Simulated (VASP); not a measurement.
# Ti7SiO15 (a cell with a defect) in VASP: single point with PBE

Aim: the single point of Ti7SiO15 (a cell with a defect) with PBE.

All numbers are computed with VASP 6.6.1; they aren't measurements. Logs are shortened: lines on timing, memory, paths and dates and some standing lists are left out, and cuts for length are marked.

## Step 1: The cell of the first run

The cell holds a defect, 23 atoms: a = 6.567 Å, b = 6.567 Å, c = 5.927 Å, α = 90.00°, β = 90.00°, γ = 90.00°.

## Step 2: Single point, PBE

File INCAR:

```
PREC     = Accurate       # precision mode
ENCUT    = 1000           # plane-wave cutoff, eV
EDIFF    = 1E-6           # SCF threshold, eV
ISMEAR   = -1             # smearing method
SIGMA    = 0.01           # smearing width, eV
LREAL    = Auto         
LASPH    = True           # aspherical terms in the spheres
NELM     = 120            # most SCF steps
ALGO     = Normal         # electronic algorithm
ISIF     = 2              # what is computed and relaxed
LWAVE    = False          # write WAVECAR
LCHARG   = False          # write CHGCAR
GGA      = PE             # functional
NBANDS   = 106            # bands
GGA_COMPAT= False
```

File KPOINTS:

```
regular mesh
0
Gamma
  1 1 1
```

File POSCAR:

```
Ti7SiO15
1.0
    4.6435389800      4.6435389800      0.0000000000
   -4.6435389800      4.6435389800      0.0000000000
    0.0000000000      0.0000000000      5.9273749100
Ti Si O
7 1 15
Direct
    0.0107841240      0.5058076416      0.0419651201
    0.4996164585     -0.0216357611      0.0022856661
   -0.0020676040      0.0029212633      0.2834573526
    0.0066857412      0.5020030003      0.5405095930
    0.4910136449     -0.0186217883      0.5137034600
   -0.0073087574      0.0070425811      0.7831272816
    0.5028461073      0.4900929032      0.7633456747
    0.5483271511      0.4917343237      0.2935269030
    0.1857366771      0.5064989247      0.2590915917
    0.7034918871     -0.0031615972      0.2095868776
   -0.0038628942      0.2135818186     -0.0205225757
   -0.0044234581      0.7995478268     -0.0227495311
    0.4947757540      0.3949826862      0.0455759934
    0.2938978236     -0.0043667126      0.2117193562
    0.7999651809      0.5080621720      0.2571590330
    0.2054817466      0.5111602401      0.7503974470
    0.6941831465      0.0058355276      0.7250270255
   -0.0007669797      0.2079895322      0.4855204949
    0.5022117850      0.6982883129      0.4487369266
    0.0004890666      0.8031708178      0.4861845326
    0.5051226037      0.3079518673      0.4835501455
    0.2962080228      0.0063530209      0.7278652128
    0.7863634861      0.5112562875      0.7258538671
```

Potentials or basis: VASP PAW PBE potentials, release 64 (Ti_sv, Si, O_h).

Started as:

```sh
$ cat potpaw_PBE.64/Ti_sv/POTCAR potpaw_PBE.64/Si/POTCAR potpaw_PBE.64/O_h/POTCAR > POTCAR
$ mpirun -np 1 vasp_gam > vasp.out
```

OUTCAR:

```text
PREC = Accurate
   ENCUT = 1000
   EDIFF = 1E-6
   ISMEAR = -1
   LREAL = Auto
   LASPH = True
   NELM = 120
   ISIF = 2
   GGA = PE

 ion  position               nearest neighbor table
   1  0.011  0.506  0.042-   9 1.73  15 1.88  11 1.96  12 1.97  16 2.15
   2  0.500  0.978  0.002-  10 1.82  14 1.84  17 2.09  22 2.11   5 2.90
   3  0.998  0.003  0.283-  20 1.78  18 1.80  10 1.98  14 1.99
   4  0.007  0.502  0.541-  16 1.80  23 1.82  18 1.96  20 2.00   9 2.04  15 2.16
   5  0.491  0.981  0.514-  22 1.81  17 1.84  19 1.90  21 2.15  14 2.21   2 2.90
   6  0.993  0.007  0.783-  12 1.78  11 1.79  17 1.99  22 2.02  18 2.20  20 2.21
   7  0.503  0.490  0.763-  13 1.79  23 1.88  16 1.96  21 2.04   8 2.80
   8  0.548  0.492  0.294-  13 1.64  19 1.67  15 1.67  21 1.68   7 2.80
   9  0.186  0.506  0.259-   1 1.73   4 2.04
  10  0.703  0.997  0.210-   2 1.82   3 1.98
  11  0.996  0.214  0.979-   6 1.79   1 1.96
  12  0.996  0.800  0.977-   6 1.78   1 1.97
  13  0.495  0.395  0.046-   8 1.64   7 1.79
  14  0.294  0.996  0.212-   2 1.84   3 1.99   5 2.21
  15  0.800  0.508  0.257-   8 1.67   1 1.88   4 2.16
  16  0.205  0.511  0.750-   4 1.80   7 1.96   1 2.15
  17  0.694  0.006  0.725-   5 1.84   6 1.99   2 2.09
  18  0.999  0.208  0.486-   3 1.80   4 1.96   6 2.20
  19  0.502  0.698  0.449-   8 1.67   5 1.90
  20  0.000  0.803  0.486-   3 1.78   4 2.00   6 2.21
  21  0.505  0.308  0.484-   8 1.68   7 2.04   5 2.15
  22  0.296  0.006  0.728-   5 1.81   6 2.02   2 2.11
  23  0.786  0.511  0.726-   4 1.82   7 1.88

  LATTYP: Found a simple tetragonal cell.
 ALAT       =     6.5669558029
 C/A-ratio  =     0.9026061828

  Lattice vectors:

 A1 = (   4.6435389800,   4.6435389800,   0.0000000000)
 A2 = (  -4.6435389800,   4.6435389800,   0.0000000000)
 A3 = (   0.0000000000,   0.0000000000,   5.9273749100)

Analysis of symmetry for initial positions (statically):
=====================================================================
 Subroutine PRICEL returns:
 Original cell was already a primitive cell.

 Routine SETGRP: Setting up the symmetry group for a
 simple tetragonal supercell.

 Subroutine GETGRP returns: Found  1 space group operations
 (whereof  1 operations were pure point group operations)
 out of a pool of 16 trial point group operations.

The static configuration has the point symmetry C_1 .

Analysis of symmetry for dynamics (positions and initial velocities):
=====================================================================
 Subroutine PRICEL returns:
 Original cell was already a primitive cell.

 Routine SETGRP: Setting up the symmetry group for a
 simple tetragonal supercell.

 Subroutine GETGRP returns: Found  1 space group operations
 (whereof  1 operations were pure point group operations)
 out of a pool of 16 trial point group operations.

The dynamic configuration has the point symmetry C_1 .

 Subroutine INISYM returns: Found  1 space group operations
 (whereof  1 operations are pure point group operations),
 and found     1 'primitive' translations

----------------------------------------------------------------------------------------

                                     Primitive cell

  volume of cell :     255.6175

  direct lattice vectors                    reciprocal lattice vectors
     4.643538980  4.643538980  0.000000000     0.107676495  0.107676495  0.000000000
    -4.643538980  4.643538980  0.000000000    -0.107676495  0.107676495  0.000000000
     0.000000000  0.000000000  5.927374910     0.000000000  0.000000000  0.168708748

  length of vectors
     6.566955803  6.566955803  5.927374910     0.152277559  0.152277559  0.168708748

  position of ions in fractional coordinates (direct lattice)
     0.010784124  0.505807642  0.041965120
     0.499616459  0.978364239  0.002285666
     0.997932396  0.002921263  0.283457353
     0.006685741  0.502003000  0.540509593
     0.491013645  0.981378212  0.513703460
     0.992691243  0.007042581  0.783127282
[... 15 lines left out ...]
     0.296208023  0.006353021  0.727865213
     0.786363486  0.511256287  0.725853867

  ion indices of the primitive-cell ions
   primitive index   ion index
                 1           1
                 2           2
                 3           3
                 4           4
                 5           5
                 6           6
[... 15 lines left out ...]
                22          22
                23          23

----------------------------------------------------------------------------------------

 KPOINTS: regular mesh

Automatic generation of k-mesh.
 Grid dimensions read from file:
 generate k-points for:    1    1    1

 Generating k-lattice:

  Cartesian coordinates                     Fractional coordinates (reciprocal lattice)
     0.107676495  0.107676495  0.000000000     1.000000000  0.000000000  0.000000000
    -0.107676495  0.107676495  0.000000000     0.000000000  1.000000000  0.000000000
     0.000000000  0.000000000  0.168708748     0.000000000  0.000000000  1.000000000

  Length of vectors
     0.152277559  0.152277559  0.168708748

  Shift w.r.t. Gamma in fractional coordinates (k-lattice)
     0.000000000  0.000000000  0.000000000

 Subroutine IBZKPT returns following result:
 ===========================================

 Found      1 irreducible k-points:

 Following reciprocal coordinates:
            Coordinates               Weight
  0.000000  0.000000  0.000000      1.000000
   k-points           NKPTS =      1   k-points in BZ     NKDIM =      1   number of bands    NBANDS=    106
   number of dos      NEDOS =    301   number of ions     NIONS =     23
   total plane-waves  NPLWV = 313600
   dimension x,y,z NGX =    70 NGY =   70 NGZ =   64
   dimension x,y,z NGXF=   140 NGYF=  140 NGZF=  128
   ions per type =               7   1  15
   NGX,Y,Z   is equivalent  to a cutoff of  17.72, 17.72, 17.95 a.u.
   NGXF,Y,Z  is equivalent  to a cutoff of  35.44, 35.44, 35.90 a.u.
 SYSTEM =  unknown system
   PREC   = accura    normal or accurate (medium, high low for compatibility)
   ISTART =      0    job   : 0-new  1-cont  2-samecut
   ICHARG =      2    charge: 1-file 2-atom 10-const
   ISPIN  =      1    spin polarized calculation?
   LNONCOLLINEAR =      F non collinear calculations
   LSORBIT =      F    spin-orbit coupling
   LASPH  =      T    aspherical Exc in radial PAW
   ENCUT  = 1000.0 eV  73.50 Ry    8.57 a.u.  16.93 16.93 15.28*2*pi/ulx,y,z
   NELM   =    120;   NELMIN=  2; NELMDL= -5     # of ELM steps
   EDIFF  = 0.1E-05   stopping-criterion for ELM
   LREAL  =      T    real-space projection
   EDIFFG = 0.1E-04   stopping-criterion for IOM
   NSW    =      0    number of steps for IOM
   IBRION =     -1    ionic relax: 0-MD 1-quasi-New 2-CG
   NFREE  =      0    steps in history (QN), initial steepest desc. (CG)
   ISIF   =      2    stress and relaxation
   ISYM   =      2    0-nonsym 1-usesym 2-fastsym
   POTIM  = 0.5000    time-step for ionic-motion
   TEBEG  =    0.0;   TEEND  =   0.0 temperature during run
   PSTRESS=    0.0 pullay stress
   NELECT =     178.0000    total number of electrons
   NUPDOWN=      -1.0000    fix difference up-down
   EMIN   =  10.00;   EMAX   =-10.00  energy-range for DOS
   EFERMI =   0.00;   METHOD = LEGACY
   ISMEAR =    -1;   SIGMA  =   0.01  broadening in eV -4-tet -1-fermi 0-gaus
   EFERMI_NEDOS =   21; number of points for ismear=-14 and -15
   IALGO  =     38    algorithm
   IMIX   =      4    mixing-type and parameters
     AMIX     =   0.40;   BMIX     =  1.00
     AMIX_MAG =   1.60;   BMIX_MAG =  1.00
  volume/ion in A,a.u.               =      11.11        75.00
  Fermi-wavevector in a.u.,A,eV,Ry     =   1.451058  2.742101 28.647992  2.105568
  Thomas-Fermi vector in A             =   2.568598
   LORBIT       =      0    0 simple, 1 ext, 2 COOP (PROOUT), +10 PAW based schemes
   GGA     = PE    functional components
   LHFCALC =     F    Hartree Fock is set to
   AEXX    =    0.0000 exact exchange contribution
   IVDW    =     0    specifies the selected vdW correction
   LEPSILON=     F    determine dielectric tensor
   LRPA    =     F    only Hartree local field effects (RPA)
 non-spin polarized calculation
  energy-cutoff  :     1000.00
  volume of cell :      255.62
 maximum number of plane-waves:      9178
 NGX is ok and might be reduce to    70
   NGX = 33   NGY = 33   NGZ = 31

 number of electron     178.0000000 magnetization

 Free energy of the ion-electron system (eV)
  ---------------------------------------------------
  ext. energy  EPLUGINS =         0.00000000
  ---------------------------------------------------
  free energy    TOTEN  =      -199.45193371 eV

  energy without entropy =     -199.45193371  energy(sigma->0) =     -199.45193371

 E-fermi :   6.8102     XC(G=0): -10.9874

 val. band max:        6.4918957487   @ k =   0.0000   0.0000   0.0000
 cond. band min:       7.1908555904   @ k =   0.0000   0.0000   0.0000
 fundamental gap:      0.6989598417
 Fermi energy:         6.8102394079

 k-point     1 :       0.0000    0.0000    0.0000
  band No.  band energies     occupation
      1     -52.1703      2.00000
      2     -51.9209      2.00000
      3     -51.7709      2.00000
      4     -51.7481      2.00000
      5     -51.7091      2.00000
      6     -51.5106      2.00000
[... 93 lines left out ...]
    100       8.2105      0.00000
    101       8.2647      0.00000
 [bands above 101 left out]

------------------------ aborting loop because EDIFF is reached ----------------------------------------

  FORCE on cell =-STRESS in cart. coord.  units (eV):
  Direction    XX          YY          ZZ          XY          YZ          ZX
  --------------------------------------------------------------------------------------
  -------------------------------------------------------------------------------------
  Total        4.6775153      4.7281961     11.1051064      2.9964201      0.7340318      2.3124382
  in kB       29.3180590     29.6357196     69.6053659     18.7811726      4.6008160     14.4940629
  external PRESSURE =      42.8530481 kB  Pullay stress =       0.0000000 kB

 VOLUME and BASIS-vectors are now :
 -----------------------------------------------------------------------------
  energy-cutoff  :     1000.00
  volume of cell :      255.62
      direct lattice vectors                 reciprocal lattice vectors
     4.643538980  4.643538980  0.000000000     0.107676495  0.107676495  0.000000000
    -4.643538980  4.643538980  0.000000000    -0.107676495  0.107676495  0.000000000
     0.000000000  0.000000000  5.927374910     0.000000000  0.000000000  0.168708748

 POSITION                                       TOTAL-FORCE (eV/Angst)
 -----------------------------------------------------------------------------------
     -2.29866      2.39881      0.24874        -0.074719     -0.005178     -0.079708
     -2.22308      6.86306      0.01355         0.071496     -0.060949     -0.021647
      4.62037      4.64750      1.68016        -0.036055      0.028716     -0.080250
     -2.30003      2.36212      3.20380        -0.045045      0.006807     -0.041870
     -2.27703      6.83711      3.04491         0.018114     -0.037982     -0.063921
      4.57690      4.64230      4.64189        -0.037323      0.051967     -0.053284
[... 15 lines left out ...]
      1.34595      1.40495      4.31433        -0.042990      0.028886      0.036862
      1.27747      6.02555      4.30241        -0.049652      0.063646      0.050237
 -----------------------------------------------------------------------------------
    total drift:                               -0.009969     -0.009051      0.011216

  FREE ENERGIE OF THE ION-ELECTRON SYSTEM (eV)
  ---------------------------------------------------
  free  energy   TOTEN  =      -199.4519337097 eV

  energy  without entropy=     -199.4519337097  energy(sigma->0) =     -199.45193371
```

Run time: 2.2 min. Hardware: 1 thread of AMD EPYC 7R13 (Zen 3), shared host; peak memory 0.59 GiB.

Results:

- Free energy: -199.4519 eV
- Pressure: 4.3 GPa
- Largest force: 0.563 eV/Å

Forces in eV/Å, atoms in the order of the input:
```
Ti  -0.075 -0.005 -0.080
Ti   0.071 -0.061 -0.022
Ti  -0.036  0.029 -0.080
Ti  -0.045  0.007 -0.042
Ti   0.018 -0.038 -0.064
Ti  -0.037  0.052 -0.053
Ti   0.011  0.007 -0.025
Si   0.008 -0.046 -0.056
O    0.044  0.120  0.046
O    0.009  0.006  0.045
O   -0.044  0.054  0.058
O   -0.017  0.022  0.046
O    0.410 -0.385  0.011
O   -0.001 -0.011  0.041
O   -0.082  0.012 -0.012
O   -0.052  0.064  0.036
O   -0.004  0.064  0.043
O   -0.049  0.045  0.034
O    0.007 -0.046 -0.113
O   -0.004  0.010  0.048
O   -0.039  0.008  0.053
O   -0.043  0.029  0.037
O   -0.050  0.064  0.050
```

Caveat: the k points lie up to 1.06 Å⁻¹ apart, too coarse for converged energies, forces and pressures.
